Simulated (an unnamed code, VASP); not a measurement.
# OsClF: VASP beside the unnamed code

```xyz
3
Lattice="3.4753 0.0000 0.0000 -1.7376 3.0097 0.0000 0.0000 0.0000 29.0150" Properties=species:S:1:pos:R:3 pbc="T T T"
Os    0.0000    0.0000    9.0160
F     0.0000    2.0065   10.0339
Cl    1.7376    1.0032    7.9500
```

Alike in both runs: task single point; functional PBE; k mesh 12 × 12 × 1; occupations fermi-dirac, width 0.02 eV; no spin polarisation.

|  | VASP | unnamed code |
| --- | --- | --- |
| version | VASP 6.6.1 | unnamed code |
| potentials or method | VASP PAW PBE potentials, release 64 (Os, F, Cl) | plane waves, PAW |
| plane-wave cutoff (eV) | 520 | 420 |
| valence electrons in the cell | 22 | 30 |

The unnamed code gave:

| Quantity | Value |
| --- | --- |
| gap on the k mesh at the Fermi level (eV) | 1.41 |
| rms of the force components (eV/Å) | 0.181 |

**Question.** Estimate VASP's values.

**Answer.** gap on the k mesh at the Fermi level (eV): 1.40; rms of the force components (eV/Å): 0.160.

Atom by atom the forces differ by 0.070 eV/Å (rms over components). With one functional, cell and mesh, what is left measures potentials, basis and numerics. VASP's potentials hold 22 valence electrons a cell and the unnamed code's 30, so a difference there can come from the potentials and not from the codes.

Spin-orbit coupling is off throughout.
